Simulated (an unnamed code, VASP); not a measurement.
# One calculation of Na, two programs

```
Na
1.0
     3.29950    0.00000    0.00000
     0.00000    3.29950    0.00000
     0.00000    0.00000    3.29950
Na
1
Direct
  0.00000 0.00000 0.00000
```

Alike in both runs: task single point; functional LDA; k mesh 11 × 11 × 11; occupations fermi-dirac, width 0.1 eV; no spin polarisation.

```csv
,VASP,unnamed code
version,VASP 6.6.1,unnamed code
potentials or method,"VASP PAW LDA potentials, release 64 (Na_pv), cutoff 520 eV","plane waves (420 eV) with PAW, scalar-relativistic"
valence electrons in the cell,7,9
```

|  | VASP | unnamed code | unnamed code less VASP |
| --- | --- | --- | --- |
| pressure (GPa) | -0.1 | 0.0 | +0.04 |

LDA's correlation is that of Perdew and Zunger in VASP and of Perdew and Wang (1992) in the unnamed code. VASP's potentials hold 7 valence electrons a cell and the unnamed code's 9, so a difference there can come from the potentials and not from the codes.

Cost of the runs:

- unnamed code: 0.66 s of wall time on 2 threads of an Intel Xeon Platinum 8259CL (Skylake/Cascade Lake), started by `dft run input.yaml --threads 2 --pin off --max-ram 5120MiB --backend cpu --events-out ev --progress --plain --runs-dir out`.

Each time is that of a single run on a shared host, so it is rough. A time includes anything else that the run computed. The unnamed code was a development build. These times show the scale of the cost.
